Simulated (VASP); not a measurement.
# Re (P6_3/mmc) in VASP: notebook

Aim: see how the results for Re move with the level of theory and the settings. Levels: PBE, r2SCAN. Tasks: single point.

Everything below comes from runs of VASP 6.6.1. Logs are shortened: lines on timing, memory, paths and dates and some standing lists are left out, and cuts for length are marked.

## 1. The cell of the first run

The structure is hexagonal, space group P6_3/mmc (No. 194). Conventional cell: a = 2.754 Å, b = 2.754 Å, c = 4.475 Å, α = 90.00°, β = 90.00°, γ = 120.00°. Within 3.6 Å of Re (site symmetry -6m2) lie 12 Re at 2.75 Å.

## 2. Single point, PBE

INCAR

```
PREC = Accurate
ENCUT = 520
EDIFF = 1E-7
ISMEAR = -1
SIGMA = 0.02
LREAL = F
LASPH = T
NELM = 80
ALGO = Normal
ISIF = 2
LWAVE = F
LCHARG = F
GGA = PE
NBANDS = 14
```

KPOINTS

```
regular mesh
0
Gamma
  12 12 6
```

POSCAR

```
Re
1.0
    2.7542299430      0.0000000000      0.0000000000
   -1.3771149715      2.3852330986      0.0000000000
    0.0000000000      0.0000000000      4.4754130260
Re
2
Direct
    0.3333333333      0.6666666667      0.2500000000
    0.6666666667      0.3333333333      0.7500000000
```

Potentials or basis: VASP PAW PBE potentials, release 64 (Re).

On the command line:

```bash
> cat potpaw_PBE.64/Re/POTCAR > POTCAR
> mpirun -np 1 vasp_std > vasp.out
```

OUTCAR:

```text
PREC = Accurate
   ENCUT = 520
   EDIFF = 1E-7
   ISMEAR = -1
   LREAL = F
   LASPH = T
   NELM = 80
   ISIF = 2
   GGA = PE

 ion  position               nearest neighbor table
   1  0.333  0.667  0.250-   2 2.75   2 2.75   2 2.75   2 2.75   2 2.75   2 2.75
   2  0.667  0.333  0.750-   1 2.75   1 2.75   1 2.75   1 2.75   1 2.75   1 2.75

  LATTYP: Found a hexagonal cell.
 ALAT       =     2.7542299430
 C/A-ratio  =     1.6249235244

  Lattice vectors:

 A1 = (   2.7542299430,   0.0000000000,   0.0000000000)
 A2 = (  -1.3771149715,   2.3852330986,   0.0000000000)
 A3 = (   0.0000000000,   0.0000000000,   4.4754130260)

Analysis of symmetry for initial positions (statically):
=====================================================================
 Subroutine PRICEL returns:
 Original cell was already a primitive cell.

 Routine SETGRP: Setting up the symmetry group for a
 hexagonal supercell.

 Subroutine GETGRP returns: Found 24 space group operations
 (whereof 12 operations were pure point group operations)
 out of a pool of 24 trial point group operations.

The static configuration has the point symmetry D_3d.
 The point group associated with its full space group is D_6h.

Analysis of symmetry for dynamics (positions and initial velocities):
=====================================================================
 Subroutine PRICEL returns:
 Original cell was already a primitive cell.

 Routine SETGRP: Setting up the symmetry group for a
 hexagonal supercell.

 Subroutine GETGRP returns: Found 24 space group operations
 (whereof 12 operations were pure point group operations)
 out of a pool of 24 trial point group operations.

The dynamic configuration has the point symmetry D_3d.
 The point group associated with its full space group is D_6h.

 Subroutine INISYM returns: Found 24 space group operations
 (whereof 12 operations are pure point group operations),
 and found     1 'primitive' translations

----------------------------------------------------------------------------------------

                                     Primitive cell

  volume of cell :      29.4011

  direct lattice vectors                    reciprocal lattice vectors
     2.754229943  0.000000000  0.000000000     0.363077891  0.209623118  0.000000000
    -1.377114971  2.385233099  0.000000000     0.000000000  0.419246237  0.000000000
     0.000000000  0.000000000  4.475413026     0.000000000  0.000000000  0.223443064

  length of vectors
     2.754229943  2.754229943  4.475413026     0.419246237  0.419246237  0.223443064

  position of ions in fractional coordinates (direct lattice)
     0.333333333  0.666666667  0.250000000
     0.666666667  0.333333333  0.750000000

  ion indices of the primitive-cell ions
   primitive index   ion index
                 1           1
                 2           2

----------------------------------------------------------------------------------------

 KPOINTS: regular mesh

Automatic generation of k-mesh.
 Grid dimensions read from file:
 generate k-points for:   12   12    6

 Generating k-lattice:

  Cartesian coordinates                     Fractional coordinates (reciprocal lattice)
     0.030256491  0.017468593  0.000000000     0.083333333  0.000000000  0.000000000
     0.000000000  0.034937186  0.000000000     0.000000000  0.083333333  0.000000000
     0.000000000  0.000000000  0.037240511     0.000000000  0.000000000  0.166666667

  Length of vectors
     0.034937186  0.034937186  0.037240511

  Shift w.r.t. Gamma in fractional coordinates (k-lattice)
     0.000000000  0.000000000  0.000000000

 Subroutine IBZKPT returns following result:
 ===========================================

 Found     76 irreducible k-points:

 Following reciprocal coordinates:
            Coordinates               Weight
  0.000000  0.000000  0.000000      1.000000
  0.083333  0.000000  0.000000      6.000000
  0.166667  0.000000  0.000000      6.000000
  0.250000  0.000000  0.000000      6.000000
  0.333333  0.000000  0.000000      6.000000
  0.416667  0.000000  0.000000      6.000000
[... 16 lines left out ...]
  0.250000  0.000000  0.166667     12.000000
  0.333333  0.000000  0.166667     12.000000
 [... further k-points ...]
   k-points           NKPTS =     76   k-points in BZ     NKDIM =     76   number of bands    NBANDS=     14
   number of dos      NEDOS =    301   number of ions     NIONS =      2
   total plane-waves  NPLWV =  14400
   dimension x,y,z NGX =    20 NGY =   20 NGZ =   36
   dimension x,y,z NGXF=    40 NGYF=   40 NGZF=   72
   ions per type =               2
   NGX,Y,Z   is equivalent  to a cutoff of  12.07, 12.07, 13.37 a.u.
   NGXF,Y,Z  is equivalent  to a cutoff of  24.14, 24.14, 26.75 a.u.
 SYSTEM =  unknown system
   PREC   = accura    normal or accurate (medium, high low for compatibility)
   ISTART =      0    job   : 0-new  1-cont  2-samecut
   ICHARG =      2    charge: 1-file 2-atom 10-const
   ISPIN  =      1    spin polarized calculation?
   LNONCOLLINEAR =      F non collinear calculations
   LSORBIT =      F    spin-orbit coupling
   LASPH  =      T    aspherical Exc in radial PAW
   ENCUT  =  520.0 eV  38.22 Ry    6.18 a.u.   5.12  5.12  8.32*2*pi/ulx,y,z
   NELM   =     80;   NELMIN=  2; NELMDL= -5     # of ELM steps
   EDIFF  = 0.1E-06   stopping-criterion for ELM
   LREAL  =      F    real-space projection
   EDIFFG = 0.1E-05   stopping-criterion for IOM
   NSW    =      0    number of steps for IOM
   IBRION =     -1    ionic relax: 0-MD 1-quasi-New 2-CG
   NFREE  =      0    steps in history (QN), initial steepest desc. (CG)
   ISIF   =      2    stress and relaxation
   ISYM   =      2    0-nonsym 1-usesym 2-fastsym
   POTIM  = 0.5000    time-step for ionic-motion
   TEBEG  =    0.0;   TEEND  =   0.0 temperature during run
   PSTRESS=    0.0 pullay stress
   NELECT =      14.0000    total number of electrons
   NUPDOWN=      -1.0000    fix difference up-down
   EMIN   =  10.00;   EMAX   =-10.00  energy-range for DOS
   EFERMI =   0.00;   METHOD = LEGACY
   ISMEAR =    -1;   SIGMA  =   0.02  broadening in eV -4-tet -1-fermi 0-gaus
   EFERMI_NEDOS =   21; number of points for ismear=-14 and -15
   IALGO  =     38    algorithm
   IMIX   =      4    mixing-type and parameters
     AMIX     =   0.40;   BMIX     =  1.00
     AMIX_MAG =   1.60;   BMIX_MAG =  1.00
  volume/ion in A,a.u.               =      14.70        99.20
  Fermi-wavevector in a.u.,A,eV,Ry     =   1.278388  2.415804 22.235684  1.634277
  Thomas-Fermi vector in A             =   2.410934
   LORBIT       =      0    0 simple, 1 ext, 2 COOP (PROOUT), +10 PAW based schemes
   GGA     = PE    functional components
   LHFCALC =     F    Hartree Fock is set to
   AEXX    =    0.0000 exact exchange contribution
   IVDW    =     0    specifies the selected vdW correction
   LEPSILON=     F    determine dielectric tensor
   LRPA    =     F    only Hartree local field effects (RPA)
 non-spin polarized calculation
  energy-cutoff  :      520.00
  volume of cell :       29.40
 maximum number of plane-waves:       808
   NGX = 11   NGY = 11   NGZ = 17

 number of electron      14.0000001 magnetization

 Free energy of the ion-electron system (eV)
  ---------------------------------------------------
  ext. energy  EPLUGINS =         0.00000000
  ---------------------------------------------------
  free energy    TOTEN  =       -24.84201820 eV

  energy without entropy =      -24.84029124  energy(sigma->0) =      -24.84115472

 E-fermi :   7.9058     XC(G=0): -13.7370

 val. band max:        7.8494717834   @ k =   0.1667   0.1667   0.5000
 cond. band min:       7.9229713583   @ k =   0.0833   0.0000   0.0000
 fundamental gap:      0.0734995749
 Fermi energy:         7.9058273033

 k-point     1 :       0.0000    0.0000    0.0000
  band No.  band energies     occupation
      1      -1.9755      2.00000
      2       1.2570      2.00000
      3       6.2378      2.00000
      4       6.3233      2.00000
      5       6.3233      2.00000
      6       7.1427      2.00000
      7       7.1427      2.00000
      8       8.1382      0.00002
      9       8.1382      0.00002
     10       8.4469      0.00000
     11      11.2634      0.00000
     12      11.2634      0.00000
     13      17.8523      0.00000
     14      22.0814      0.00000

 k-point     2 :       0.0833    0.0000    0.0000
  band No.  band energies     occupation
      1      -1.6908      2.00000
      2       1.5249      2.00000
      3       5.7275      2.00000
      4       6.5854      2.00000
      5       6.7315      2.00000
      6       6.9577      2.00000
      7       7.3908      2.00000
      8       7.3925      2.00000
      9       7.9230      0.59585
     10       8.0680      0.00060
     11      11.4044      0.00000
     12      12.3963      0.00000
     13      17.8298      0.00000
     14      22.7095      0.00000

 k-point     3 :       0.1667    0.0000    0.0000
  band No.  band energies     occupation
      1      -0.8941      2.00000
      2       2.1945      2.00000
      3       5.1035      2.00000
      4       5.8804      2.00000
      5       6.4144      2.00000
      6       7.3509      2.00000
      7       7.4267      2.00000
      8       7.4394      2.00000
      9       7.6865      1.99997
     10       8.1101      0.00007
     11      11.6940      0.00000
     12      14.3738      0.00000
     13      17.6604      0.00000
     14      24.1200      0.00000

 k-point     4 :       0.2500    0.0000    0.0000
  band No.  band energies     occupation
      1       0.2207      2.00000
      2       2.6767      2.00000
      3       4.5272      2.00000
      4       4.8973      2.00000
      5       6.0722      2.00000
      6       6.8762      2.00000
      7       7.2350      2.00000
      8       8.4439      0.00000
      9       8.5481      0.00000
     10       9.2176      0.00000
     11      11.9543      0.00000
     12      16.4409      0.00000
     13      17.3018      0.00000
     14      23.0741      0.00000

 k-point     5 :       0.3333    0.0000    0.0000
  band No.  band energies     occupation
      1       1.2692      2.00000
      2       2.4636      2.00000
      3       3.4937      2.00000
      4       5.2325      2.00000
      5       6.4124      2.00000
      6       6.4540      2.00000
      7       6.8344      2.00000
      8       9.9330      0.00000
      9      10.0148      0.00000
     10      10.5469      0.00000
     11      12.1218      0.00000
[... 276 lines left out ...]
 k-point    22 :       0.1667    0.0000    0.1667
  band No.  band energies     occupation
      1      -0.6066      2.00000
      2       2.2443      2.00000
      3       5.1815      2.00000
      4       5.2669      2.00000
      5       6.1880      2.00000
      6       6.9405      2.00000
      7       7.1009      2.00000
      8       7.7765      1.99690
      9       8.2898      0.00000
     10       8.4154      0.00000
     11      11.5863      0.00000
     12      13.4072      0.00000
     13      19.0708      0.00000
     14      23.6675      0.00000

 k-point    23 :       0.2500    0.0000    0.1667
  band No.  band energies     occupation
      1       0.4226      2.00000
      2       2.7823      2.00000
      3       4.2358      2.00000
      4       4.9841      2.00000
      5       5.7699      2.00000
      6       6.9644      2.00000
      7       7.1222      2.00000
      8       8.6729      0.00000
      9       8.8393      0.00000
     10       9.0956      0.00000
     11      11.7650      0.00000
     12      14.7042      0.00000
     13      18.9293      0.00000
     14      23.4193      0.00000

 k-point    24 :       0.3333    0.0000    0.1667
  band No.  band energies     occupation
      1       1.2572      2.00000
      2       2.5701      2.00000
      3       3.6251      2.00000
      4       4.8220      2.00000
      5       6.3067      2.00000
      6       6.6299      2.00000
      7       7.2460      2.00000
      8       9.9907      0.00000
      9      10.0326      0.00000
     10      10.2916      0.00000
     11      11.9117      0.00000
     12      15.5279      0.00000
     13      18.6394      0.00000
     14      21.5810      0.00000

 [... further k-points ...]

------------------------ aborting loop because EDIFF is reached ----------------------------------------

  FORCE on cell =-STRESS in cart. coord.  units (eV):
  Direction    XX          YY          ZZ          XY          YZ          ZX
  --------------------------------------------------------------------------------------
  -------------------------------------------------------------------------------------
  Total        1.1599470      1.1599470      1.0317407      0.0000000     -0.0000000     -0.0000000
  in kB       63.2098235     63.2098235     56.2233843      0.0000000     -0.0000000     -0.0000000
  external PRESSURE =      60.8810104 kB  Pullay stress =       0.0000000 kB

 VOLUME and BASIS-vectors are now :
 -----------------------------------------------------------------------------
  energy-cutoff  :      520.00
  volume of cell :       29.40
      direct lattice vectors                 reciprocal lattice vectors
     2.754229943  0.000000000  0.000000000     0.363077891  0.209623118  0.000000000
    -1.377114971  2.385233099  0.000000000     0.000000000  0.419246237  0.000000000
     0.000000000  0.000000000  4.475413026     0.000000000  0.000000000  0.223443064

 POSITION                                       TOTAL-FORCE (eV/Angst)
 -----------------------------------------------------------------------------------
     -0.00000      1.59016      1.11885        -0.000000     -0.000000      0.000000
      1.37711      0.79508      3.35656         0.000000      0.000000      0.000000
 -----------------------------------------------------------------------------------
    total drift:                               -0.000000      0.000000     -0.000000

  FREE ENERGIE OF THE ION-ELECTRON SYSTEM (eV)
  ---------------------------------------------------
  free  energy   TOTEN  =       -24.8420181963 eV

  energy  without entropy=      -24.8402912446  energy(sigma->0) =      -24.84115472
```

Wall time 21 s (1 thread of Intel Xeon Platinum 8259CL at 2.50GHz (Skylake/Cascade Lake), shared host); peak memory 0.15 GiB.

What came out:

```yaml
Free_energy: -24.8420 eV
Pressure: 6.1 GPa
Band_gap_on_the_k_mesh: zero (bands 7 and 8 overlap by 3.31 eV)
```

Stress tensor (GPa, compression positive):
```
6.32 0.00 0.00
0.00 6.32 0.00
0.00 0.00 5.62
```

Caveat: the cell stands under pressure; spin-orbit coupling is left out, which moves the levels of the heavy elements.

(Part 1 of 2 ends here.)

The gap in the log of VASP goes by the Fermi energy; the results here count the filled bands.